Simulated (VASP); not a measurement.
PdCl4: single point with PBE

PdCl4:

```xyz
10
Lattice="0.0000 0.0000 -3.5406 -3.9737 -4.5359 0.0000 -7.9474 9.0717 0.0000" Properties=species:S:1:pos:R:3 pbc="T T T"
Pd   -7.9474    9.0717   -3.5406
Pd   -3.9737    4.5359   -3.5406
Cl   -7.9474    1.5947   -1.7703
Cl   -3.9737   -2.9412   -1.7703
Cl   -7.9474    7.4770   -1.7703
Cl   -3.9737    2.9412   -1.7703
Cl   -9.5909    4.5359   -3.5406
Cl   -5.6172    0.0000   -3.5406
Cl   -6.3039    4.5359   -3.5406
Cl   -2.3302    0.0000   -3.5406
```

```
Program             : VASP 6.6.1
Task                : single point
Functional          : PBE
Potentials or basis : VASP PAW PBE potentials, release 64 (Pd, Cl)
Cutoff              : 520 eV
k mesh              : 6 × 4 × 2
Occupations         : gaussian, width 0.2 eV
Spin                : no spin polarisation
```

```
Pressure               : -0.1 GPa
Largest force          : 0.050 eV/Å
Band gap on the k mesh : zero (bands 38 and 39 overlap by 0.03 eV)
```

Forces in eV/Å, atoms in the order of the input:
```
Pd   0.000  0.000  0.000
Pd   0.000  0.000  0.000
Cl   0.000 -0.009  0.000
Cl   0.000 -0.009  0.000
Cl   0.000  0.009  0.000
Cl   0.000  0.009  0.000
Cl  -0.050  0.000  0.000
Cl  -0.050  0.000  0.000
Cl   0.050  0.000  0.000
Cl   0.050  0.000  0.000
```

Stress tensor (GPa, compression positive):
```
-0.25  0.00  0.00
 0.00 -0.02  0.00
 0.00  0.00 -0.10
```

Levels at points of the mesh, in eV from the Fermi level:
```tsv
k point	band 35	band 36	band 37	band 38	band 39	band 40	band 41	band 42
(0.00, 0.00, 0.00)	-0.36	-0.27	-0.08	0.10	0.55	0.55	0.85	1.31
(0.50, 0.00, 0.00)	-1.05	-0.84	-0.67	-0.55	0.26	0.33	0.53	1.35
(0.00, 0.50, 0.00)	-0.45	-0.27	-0.08	0.08	0.38	0.51	0.55	1.31
(0.50, 0.50, 0.00)	-0.88	-0.84	-0.67	-0.36	0.29	0.33	0.90	1.35
(0.00, 0.00, 0.50)	-0.33	-0.33	0.03	0.03	0.55	0.55	1.11	1.11
(0.50, 0.00, 0.50)	-0.99	-0.99	-0.58	-0.58	0.30	0.30	0.98	0.98
(0.00, 0.50, 0.50)	-0.38	-0.38	0.03	0.03	0.53	0.53	0.91	0.91
(0.50, 0.50, 0.50)	-0.92	-0.92	-0.49	-0.49	0.31	0.31	1.15	1.15
```

It took 3.3 min on 1 thread of AMD EPYC 9R45 96-Core Processor (Zen 5), with other jobs on the host, peak memory 0.44 GiB.
